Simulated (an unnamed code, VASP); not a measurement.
# Two plane-wave programs on MnSi

```
CELL_PARAMETERS angstrom
4.28428 0.00000 0.00000
0.00000 4.28428 0.00000
0.00000 0.00000 4.28428
ATOMIC_POSITIONS crystal
Mn 0.14035 0.14035 0.14035
Mn 0.35965 0.85965 0.64035
Mn 0.64035 0.35965 0.85965
Mn 0.85965 0.64035 0.35965
Si 0.84660 0.84660 0.84660
Si 0.65340 0.15340 0.34660
Si 0.34660 0.65340 0.15340
Si 0.15340 0.34660 0.65340
```

Alike in both runs: functional PBEsol; k mesh 8 × 8 × 8; occupations gaussian, width 0.1 eV; collinear spin.

The unnamed code relaxed the structure, and its values are those at the end. VASP's run is a single point on that final structure, the one shown.

|  | VASP | unnamed code |
| --- | --- | --- |
| version | VASP 6.6.1 | unnamed code |
| potentials or method | VASP PAW PBE potentials, release 64 (Mn_pv, Si) | scalar-relativistic, plane waves, PAW |
| plane-wave cutoff (eV) | 520 | 420 |
| valence electrons in the cell | 68 | 76 |

|  | VASP | unnamed code | unnamed code less VASP |
| --- | --- | --- | --- |
| gap on the k mesh at the Fermi level (eV) | none | none | - |
| rms of the force components (eV/Å) | 0.009 | 0.000 | -0.0090 |
| net moment per atom (μB) | 0.20 | 0.20 | -0.001 |
| size of the moment on the site where the two differ most (μB) | 0.41 | 0.38 | -0.028 |

VASP's potentials were made for PBE, not for PBEsol. Site moments also hang on the region over which each program counts them. A gap of «none» marks a metal or a gap that the smearing closes. VASP's potentials hold 68 valence electrons a cell and the unnamed code's 76, so a difference there can come from the potentials and not from the codes. The unnamed code's warnings: stress scf threshold loose.

How long it took:

|  | unnamed code | VASP |
| --- | --- | --- |
| wall time | 55 s | not given |
| run on | 2 threads | 1 core |
| processor | Intel Xeon Platinum 8488C (Sapphire Rapids) | AMD EPYC 9R14 (Zen 4) |
| launch command | `dft run input.yaml --threads 2 --pin off --max-ram 5120MiB --backend cpu --events-out ev --progress --plain --runs-dir out` | `mpirun -np 1 vasp_std > vasp.out` |

Each time is that of a single run on a shared host, so it is rough. The unnamed code's time covers its whole relaxation, of 3 steps. The unnamed code was a development build. These times show the scale of the cost.
